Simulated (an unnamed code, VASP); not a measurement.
**K2Ti: VASP beside the unnamed code**

Contents of INCAR:

```
SYSTEM = K2Ti
PREC = Accurate
ENCUT = 600
EDIFF = 1E-6
ISMEAR = 0
SIGMA = 0.1
LREAL = .False.
LASPH = .True.
NELM = 100
ALGO = Fast
ISIF = 3
LWAVE = .False.
LCHARG = .False.
GGA = PE
IBRION = 2
NSW = 100
EDIFFG = -0.01
```

KPOINTS

```
regular mesh
0
Gamma
  8 8 8
  0 0 0
```

POSCAR

```
K2Ti
1.0
    0.0000000000      4.8896223997      4.8896223997
    4.8896223997      0.0000000000      4.8896223997
    4.8896223997      4.8896223997      0.0000000000
K Ti
4 2
Direct
    0.1250000000      0.1250000000      0.1250000000
    0.6250000000      0.1250000000      0.1250000000
    0.1250000000      0.1250000000      0.6250000000
    0.1250000000      0.6250000000      0.1250000000
    0.5000000000      0.5000000000      0.5000000000
    0.7500000000      0.7500000000      0.7500000000
```

Input for the unnamed code:

```yaml
crystal:
  lattice:
    - [0.0, 4.8896223997, 4.8896223997]
    - [4.8896223997, 0.0, 4.8896223997]
    - [4.8896223997, 4.8896223997, 0.0]
  atoms:
    - { symbol: K, position: [0.125, 0.125, 0.125] }
    - { symbol: K, position: [0.625, 0.125, 0.125] }
    - { symbol: K, position: [0.125, 0.125, 0.625] }
    - { symbol: K, position: [0.125, 0.625, 0.125] }
    - { symbol: Ti, position: [0.5, 0.5, 0.5] }
    - { symbol: Ti, position: [0.75, 0.75, 0.75] }
basis:
  ecutwfc: 420
kpoints:
  mp_grid: { grid: [8, 8, 8] }
hamiltonian:
  xc: pbe
scf:
  occupations: { method: gaussian, width: 0.1 }
output:
  forces: true
  stress: true
  eigenvalues: true
relax:
  adjacent_minimum: "off"
  f_tol: 0.01
  max_steps: 80
  cell: { stress_tol: 0.05 }
```

Alike in both runs: task relaxation of cell and atoms; functional PBE; k mesh 8 × 8 × 8; occupations gaussian, width 0.1 eV; no spin polarisation.

```csv
,VASP,unnamed code
version,VASP 6.6.1,unnamed code
potentials or method,"VASP PAW PBE potentials, release 64 (K_sv, Ti_sv)","scalar-relativistic, plane waves, PAW"
plane-wave cutoff (eV),600,420
valence electrons in the cell,60,60
```

|  | VASP | unnamed code | unnamed code less VASP |
| --- | --- | --- | --- |
| gap on the k mesh at the Fermi level, each at its own relaxed structure (eV) | none | none | - |
| relaxed volume (Å³/atom) | 39.42 | 39.78 | +0.361 |
| relaxed length of the cell vector where the two differ most in proportion (Å) | 6.941 | 6.963 | +0.0211 |

A gap of «none» marks a metal or a gap that the smearing closes.

How long it took:

|  | VASP | unnamed code |
| --- | --- | --- |
| wall time | not given | 67 s |
| run on | 1 core | 1 thread |
| processor | Intel Xeon 6975P-C (Granite Rapids) | AMD EPYC 7R43 (Zen 3) |
| launch command | `mpirun -np 1 vasp_std > vasp.out` | `dft run input.yaml --threads 1 --pin off --max-ram 2560MiB --backend cpu --events-out ev --progress --plain --runs-dir out` |

Each run was timed once on a shared host, so it is rough. The unnamed code's time covers its whole relaxation, of 4 steps. The unnamed code was a development build.
